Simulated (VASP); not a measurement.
## Zr: single point with PBEsol+D4

Zr:

```
CELL_PARAMETERS angstrom
3.17330 0.00000 0.00000
-1.58665 2.74816 0.00000
0.00000 0.00000 5.10737
ATOMIC_POSITIONS crystal
Zr 0.33333 0.66667 0.25000
Zr 0.66667 0.33333 0.75000
```

| Property | Result |
| --- | --- |
| Program | VASP 6.6.1 |
| Task | single point |
| Functional | PBEsol |
| Dispersion | D4 |
| Potentials or basis | VASP PAW PBE potentials, release 64 (Zr_sv) |
| Cutoff | 500 eV |
| k mesh | 15 × 15 × 8 |
| Occupations | gaussian, width 0.1 eV |
| Spin | no spin polarisation |

- Pressure: 0.0 GPa
- Band gap on the k mesh: zero (bands 12 and 13 overlap by 1.33 eV)
- Dispersion energy per atom: -0.125 eV

Levels at points of the mesh, in eV from the Fermi level:
```csv
k point,band 10,band 11,band 12,band 13,band 14,band 15
"(0.00, 0.00, 0.00)",-3.18,0.86,0.86,0.92,1.26,1.58
"(0.00, 0.00, 0.50)",-4.02,-0.02,-0.02,0.78,0.78,0.78
```

Wall time 55 s on 1 thread of Intel Xeon 8481C, with other jobs on the host, peak memory 0.22 GiB.

Caveat: the PAW data sets were made with another functional, which shifts forces and pressure a little.
